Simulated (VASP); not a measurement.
# Mo3H (I-4m2) in VASP: single point with PBE

Aim: the single point of Mo3H with PBE.

Everything below comes from runs of VASP 6.6.1. Logs are shortened: lines on timing, memory, paths and dates and some standing lists are left out, and cuts for length are marked.

## 1. The cell of the first run

It takes space group I-4m2 (No. 119, tetragonal). Conventional cell: a = 3.226 Å, b = 3.226 Å, c = 9.694 Å, α = 90.00°, β = 90.00°, γ = 90.00°. H (site symmetry -4m2) has 4 Mo at 1.84 Å within 2.4 Å. Mo (site symmetry 2mm) has 2 H at 1.84 Å within 2.4 Å. Within 3.6 Å of Mo (site symmetry -4m2) lie 14 Mo at 2.75 to 3.32 Å and 4 H at 2.91 Å.

## 2. Single point, PBE, collinear spin

File INCAR:

```
  PREC = Accurate
  ENCUT = 520
  EDIFF = 1E-6
  ISMEAR = 0
  SIGMA = 0.1
  LREAL = F
  LASPH = T
  NELM = 150
  ALGO = Normal
  ISIF = 2
  LWAVE = F
  LCHARG = F
  ISPIN = 2
  MAGMOM = 0 1 1 1
  LORBIT = 11
  LMAXMIX = 4
  GGA = PE
  NBANDS = 34
```

File KPOINTS:

```
regular mesh
0
Gamma
  8 8 8
```

File POSCAR:

```
Mo3H
1.0
   -1.6128324767      1.6128324767      4.8470372666
    1.6128324767     -1.6128324767      4.8470372666
    1.6128324767      1.6128324767     -4.8470372666
H Mo
1 3
Direct
    0.2500000000      0.7500000000      0.5000000000
    0.6577422581      0.6577422581      0.0000000000
    0.3422577419      0.3422577419      0.0000000000
    0.0000000000      0.0000000000      0.0000000000
```

Potentials or basis: VASP PAW PBE potentials, release 64 (H, Mo_sv).

The run is started by

```
$ cat potpaw_PBE.64/H/POTCAR potpaw_PBE.64/Mo_sv/POTCAR > POTCAR
$ mpirun -np 1 vasp_std > vasp.out
```

OUTCAR:

```text
PREC = Accurate
   ENCUT = 520
   EDIFF = 1E-6
   ISMEAR = 0
   LREAL = F
   LASPH = T
   NELM = 150
   ISIF = 2
   ISPIN = 2
   LORBIT = 11
   GGA = PE

 ion  position               nearest neighbor table
   1  0.250  0.750  0.500-   3 1.84   2 1.84   3 1.84   2 1.84
   2  0.658  0.658  0.000-   1 1.84   1 1.84   4 2.75   4 2.75   4 2.75   4 2.75   3 2.90   3 2.90
                             3 2.90   3 2.90   3 3.06   4 3.32
   3  0.342  0.342  0.000-   1 1.84   1 1.84   4 2.75   4 2.75   4 2.75   4 2.75   2 2.90   2 2.90
                             2 2.90   2 2.90   2 3.06   4 3.32
   4  0.000  0.000  0.000-   2 2.75   3 2.75   2 2.75   3 2.75   2 2.75   3 2.75   3 2.75   2 2.75
                             2 3.32   3 3.32

  LATTYP: Found a body centered tetragonal cell.
 ALAT       =     3.2256649534
 C/A-ratio  =     3.0052949309

  Lattice vectors:

 A1 = (  -1.6128324767,   1.6128324767,   4.8470372666)
 A2 = (   1.6128324767,  -1.6128324767,   4.8470372666)
 A3 = (   1.6128324767,   1.6128324767,  -4.8470372666)

Analysis of symmetry for initial positions (statically):
=====================================================================
 Subroutine PRICEL returns:
 Original cell was already a primitive cell.

 Routine SETGRP: Setting up the symmetry group for a
 body centered tetragonal supercell.

 Subroutine GETGRP returns: Found  8 space group operations
 (whereof  8 operations were pure point group operations)
 out of a pool of 16 trial point group operations.

The static configuration has the point symmetry D_2d.

Analysis of symmetry for dynamics (positions and initial velocities):
=====================================================================
 Subroutine PRICEL returns:
 Original cell was already a primitive cell.

 Routine SETGRP: Setting up the symmetry group for a
 body centered tetragonal supercell.

 Subroutine GETGRP returns: Found  8 space group operations
 (whereof  8 operations were pure point group operations)
 out of a pool of 16 trial point group operations.

The dynamic configuration has the point symmetry D_2d.

Analysis of structural, dynamic, and magnetic symmetry:
=====================================================================
 Subroutine PRICEL returns:
 Original cell was already a primitive cell.

 Routine SETGRP: Setting up the symmetry group for a
 body centered tetragonal supercell.

 Subroutine GETGRP returns: Found  8 space group operations
 (whereof  8 operations were pure point group operations)
 out of a pool of 16 trial point group operations.

The overall configuration has the point symmetry D_2d.

 Subroutine INISYM returns: Found  8 space group operations
 (whereof  8 operations are pure point group operations),
 and found     1 'primitive' translations

----------------------------------------------------------------------------------------

                                     Primitive cell

  volume of cell :      50.4330

  direct lattice vectors                    reciprocal lattice vectors
    -1.612832477  1.612832477  4.847037267     0.000000000  0.310013599  0.103155799
     1.612832477 -1.612832477  4.847037267     0.310013599  0.000000000  0.103155799
     1.612832477  1.612832477 -4.847037267     0.310013599  0.310013599  0.000000000

  length of vectors
     5.356885985  5.356885985  5.356885985     0.326725497  0.326725497  0.438425436

  position of ions in fractional coordinates (direct lattice)
     0.250000000  0.750000000  0.500000000
     0.657742258  0.657742258  0.000000000
     0.342257742  0.342257742  0.000000000
     0.000000000  0.000000000  0.000000000

  ion indices of the primitive-cell ions
   primitive index   ion index
                 1           1
                 2           2
                 3           3
                 4           4

----------------------------------------------------------------------------------------

 KPOINTS: regular mesh

Automatic generation of k-mesh.
 Grid dimensions read from file:
 generate k-points for:    8    8    8

 Generating k-lattice:

  Cartesian coordinates                     Fractional coordinates (reciprocal lattice)
     0.000000000  0.038751700  0.012894475     0.125000000  0.000000000 -0.000000000
     0.038751700  0.000000000  0.012894475     0.000000000  0.125000000 -0.000000000
     0.038751700  0.038751700  0.000000000     0.000000000  0.000000000  0.125000000

  Length of vectors
     0.040840687  0.040840687  0.054803179

  Shift w.r.t. Gamma in fractional coordinates (k-lattice)
     0.000000000  0.000000000  0.000000000

 Subroutine IBZKPT returns following result:
 ===========================================

 Found     59 irreducible k-points:

 Following reciprocal coordinates:
            Coordinates               Weight
  0.000000  0.000000  0.000000      1.000000
  0.125000  0.000000  0.000000      8.000000
  0.250000  0.000000  0.000000      8.000000
  0.375000  0.000000  0.000000      8.000000
  0.500000  0.000000  0.000000      4.000000
  0.125000  0.125000  0.000000      8.000000
[... 16 lines left out ...]
  0.250000  0.125000  0.125000     16.000000
  0.375000  0.125000  0.125000      8.000000
 [... further k-points ...]
   k-points           NKPTS =     59   k-points in BZ     NKDIM =     59   number of bands    NBANDS=     34
   number of dos      NEDOS =    301   number of ions     NIONS =      4
   total plane-waves  NPLWV =  64000
   dimension x,y,z NGX =    40 NGY =   40 NGZ =   40
   dimension x,y,z NGXF=    80 NGYF=   80 NGZF=   80
   ions per type =               1   3
   NGX,Y,Z   is equivalent  to a cutoff of  12.41, 12.41, 12.41 a.u.
   NGXF,Y,Z  is equivalent  to a cutoff of  24.83, 24.83, 24.83 a.u.
 SYSTEM =  unknown system
   PREC   = accura    normal or accurate (medium, high low for compatibility)
   ISTART =      0    job   : 0-new  1-cont  2-samecut
   ICHARG =      2    charge: 1-file 2-atom 10-const
   ISPIN  =      2    spin polarized calculation?
   LNONCOLLINEAR =      F non collinear calculations
   LSORBIT =      F    spin-orbit coupling
   LASPH  =      T    aspherical Exc in radial PAW
   ENCUT  =  520.0 eV  38.22 Ry    6.18 a.u.   9.96  9.96  9.96*2*pi/ulx,y,z
   NELM   =    150;   NELMIN=  2; NELMDL= -5     # of ELM steps
   EDIFF  = 0.1E-05   stopping-criterion for ELM
   LREAL  =      F    real-space projection
   EDIFFG = 0.1E-04   stopping-criterion for IOM
   NSW    =      0    number of steps for IOM
   IBRION =     -1    ionic relax: 0-MD 1-quasi-New 2-CG
   NFREE  =      0    steps in history (QN), initial steepest desc. (CG)
   ISIF   =      2    stress and relaxation
   ISYM   =      2    0-nonsym 1-usesym 2-fastsym
   POTIM  = 0.5000    time-step for ionic-motion
   TEBEG  =    0.0;   TEEND  =   0.0 temperature during run
   PSTRESS=    0.0 pullay stress
   NELECT =      43.0000    total number of electrons
   NUPDOWN=      -1.0000    fix difference up-down
   EMIN   =  10.00;   EMAX   =-10.00  energy-range for DOS
   EFERMI =   0.00;   METHOD = LEGACY
   ISMEAR =     0;   SIGMA  =   0.10  broadening in eV -4-tet -1-fermi 0-gaus
   EFERMI_NEDOS =   21; number of points for ismear=-14 and -15
   IALGO  =     38    algorithm
   IMIX   =      4    mixing-type and parameters
     AMIX     =   0.40;   BMIX     =  1.00
     AMIX_MAG =   1.60;   BMIX_MAG =  1.00
  volume/ion in A,a.u.               =      12.61        85.08
  Fermi-wavevector in a.u.,A,eV,Ry     =   1.552361  2.933537 32.787651  2.409824
  Thomas-Fermi vector in A             =   2.656747
   LORBIT       =     11    0 simple, 1 ext, 2 COOP (PROOUT), +10 PAW based schemes
   GGA     = PE    functional components
   LHFCALC =     F    Hartree Fock is set to
   AEXX    =    0.0000 exact exchange contribution
   IVDW    =     0    specifies the selected vdW correction
   LEPSILON=     F    determine dielectric tensor
   LRPA    =     F    only Hartree local field effects (RPA)
 spin polarized calculation
 Gauss-broadening in eV      SIGMA  =   0.10
  energy-cutoff  :      520.00
  volume of cell :       50.43
 maximum number of plane-waves:      1376
   NGX = 19   NGY = 19   NGZ = 19

 number of electron      42.9999999 magnetization      -0.0009835

 number of electron      42.9999999 magnetization       0.0007546

 Free energy of the ion-electron system (eV)
  ---------------------------------------------------
  ext. energy  EPLUGINS =         0.00000000
  ---------------------------------------------------
  free energy    TOTEN  =       -35.61618793 eV

  energy without entropy =      -35.60147866  energy(sigma->0) =      -35.60883329

 E-fermi :  11.9469     XC(G=0): -13.1553

 val. band max:       11.9417351067   @ k =   0.2500   0.2500   0.2500
 cond. band min:      11.9495267686   @ k =  -0.1250  -0.3750   0.1250
 fundamental gap:      0.0077916620
 Fermi energy:        11.9468819047

 spin component 1

 k-point     1 :       0.0000    0.0000    0.0000
  band No.  band energies     occupation
      1     -49.4449      1.00000
      2     -49.2093      1.00000
      3     -49.1248      1.00000
      4     -23.6545      1.00000
      5     -23.5990      1.00000
      6     -23.5498      1.00000
[... 25 lines left out ...]
     32      25.0978      0.00000
     33      25.0980      0.00000

 k-point     2 :       0.1250    0.0000    0.0000
  band No.  band energies     occupation
      1     -49.4279      1.00000
      2     -49.2154      1.00000
      3     -49.1291      1.00000
      4     -23.7840      1.00000
      5     -23.7002      1.00000
      6     -23.5385      1.00000
[... 25 lines left out ...]
     32      23.3716      0.00000
     33      24.5105      0.00000
[... 754 lines left out ...]
     32      21.2018      0.00000
     33      22.4796      0.00000

 k-point    24 :       0.3750    0.1250    0.1250
  band No.  band energies     occupation
      1     -49.2588      1.00000
      2     -49.2441      1.00000
      3     -49.2072      1.00000
      4     -23.9193      1.00000
      5     -23.8729      1.00000
      6     -23.7386      1.00000
[... 25 lines left out ...]
     32      21.6068      0.00000
     33      22.7639      0.00000

 [... further k-points ...]

 spin component 2

 k-point     1 :       0.0000    0.0000    0.0000
  band No.  band energies     occupation
      1     -49.4447      1.00000
      2     -49.2090      1.00000
      3     -49.1246      1.00000
      4     -23.6543      1.00000
      5     -23.5989      1.00000
      6     -23.5497      1.00000
[... 25 lines left out ...]
     32      25.0981      0.00000
     33      25.0982      0.00000

 k-point     2 :       0.1250    0.0000    0.0000
  band No.  band energies     occupation
      1     -49.4277      1.00000
      2     -49.2151      1.00000
      3     -49.1289      1.00000
      4     -23.7838      1.00000
      5     -23.7000      1.00000
      6     -23.5383      1.00000
[... 25 lines left out ...]
     32      23.3718      0.00000
     33      24.5107      0.00000
[... 754 lines left out ...]
     32      21.2020      0.00000
     33      22.4798      0.00000

 k-point    24 :       0.3750    0.1250    0.1250
  band No.  band energies     occupation
      1     -49.2585      1.00000
      2     -49.2439      1.00000
      3     -49.2071      1.00000
      4     -23.9191      1.00000
      5     -23.8728      1.00000
      6     -23.7384      1.00000
[... 25 lines left out ...]
     32      21.6070      0.00000
     33      22.7641      0.00000

 [... further k-points ...]

 [bands above 33 left out]

------------------------ aborting loop because EDIFF is reached ----------------------------------------

  FORCE on cell =-STRESS in cart. coord.  units (eV):
  Direction    XX          YY          ZZ          XY          YZ          ZX
  --------------------------------------------------------------------------------------
  -------------------------------------------------------------------------------------
  Total        0.1169341      0.1169341      0.0245089      0.0000000     -0.0000000      0.0000000
  in kB        3.7148111      3.7148111      0.7786091      0.0000000     -0.0000000      0.0000000
  external PRESSURE =       2.7360771 kB  Pullay stress =       0.0000000 kB

 VOLUME and BASIS-vectors are now :
 -----------------------------------------------------------------------------
  energy-cutoff  :      520.00
  volume of cell :       50.43
      direct lattice vectors                 reciprocal lattice vectors
    -1.612832477  1.612832477  4.847037267     0.000000000  0.310013599  0.103155799
     1.612832477 -1.612832477  4.847037267     0.310013599  0.000000000  0.103155799
     1.612832477  1.612832477 -4.847037267     0.310013599  0.310013599  0.000000000

 POSITION                                       TOTAL-FORCE (eV/Angst)
 -----------------------------------------------------------------------------------
      1.61283     -0.00000      2.42352         0.000000      0.000000      0.000000
      0.00000      0.00000      6.37620        -0.000000     -0.000000     -0.039770
      0.00000      0.00000      3.31787        -0.000000     -0.000000      0.039770
      0.00000      0.00000      0.00000         0.000000      0.000000      0.000000
 -----------------------------------------------------------------------------------
    total drift:                                0.000000     -0.000000     -0.000000

  FREE ENERGIE OF THE ION-ELECTRON SYSTEM (eV)
  ---------------------------------------------------
  free  energy   TOTEN  =       -35.6161879269 eV

  energy  without entropy=      -35.6014786556  energy(sigma->0) =      -35.60883329

 total charge

# of ion       s       p       d       tot
------------------------------------------
    1        0.593   0.042   0.000   0.635
    2        2.338   6.200   3.918  12.457
    3        2.338   6.200   3.918  12.457
    4        2.372   6.192   3.869  12.433
--------------------------------------------------
tot          7.642  18.635  11.704  37.982

 magnetization (x)

# of ion       s       p       d       tot
------------------------------------------
    1       -0.000   0.000   0.000  -0.000
    2        0.000   0.000   0.000   0.000
    3        0.000   0.000   0.000   0.000
    4       -0.000   0.000  -0.000  -0.000
--------------------------------------------------
tot         -0.000   0.000   0.000   0.000
```

Wall time 7.4 min (1 thread of Intel Xeon 8259CL, shared host); peak memory 0.33 GiB.

Results:

```yaml
Free_energy: -35.6162 eV
Pressure: 0.3 GPa
Largest_force: 0.040 eV/Å
Net_moment: 0.00 μB per cell
Valence_electrons_inside_the_program's_atomic_spheres: H 0.64; Mo 12.46, 12.43 (each value once)
```

Forces on the atoms (eV/Å):
```
H    0.000  0.000  0.000
Mo   0.000  0.000 -0.040
Mo   0.000  0.000  0.040
Mo   0.000  0.000  0.000
```

Levels at points of the mesh, in eV from the Fermi level:
Spin up:
```
           k point  band 18  band 19  band 20  band 21  band 22  band 23  band 24  band 25
(0.00, 0.00, 0.00)    -1.54    -1.54    -1.52     0.15     0.15     0.45     0.45     1.07
(0.50, 0.00, 0.00)    -2.38    -2.16    -1.73    -0.84    -0.14     0.92     1.26     1.56
(0.50, 0.50, 0.00)    -3.04    -2.37    -1.58     0.37     1.19     1.66     1.67     1.83
(0.50, 0.50, 0.50)    -1.69    -1.51    -1.27    -1.22    -1.22    -0.84    -0.21     1.85
```
Spin down:
```
           k point  band 19  band 20  band 21  band 22  band 23  band 24
(0.00, 0.00, 0.00)    -1.54    -1.52     0.16     0.16     0.45     0.45
(0.50, 0.00, 0.00)    -2.16    -1.73    -0.84    -0.14     0.92     1.26
(0.50, 0.50, 0.00)    -2.37    -1.58     0.37     1.19     1.66     1.67
(0.50, 0.50, 0.50)    -1.51    -1.27    -1.22    -1.22    -0.84    -0.21
```
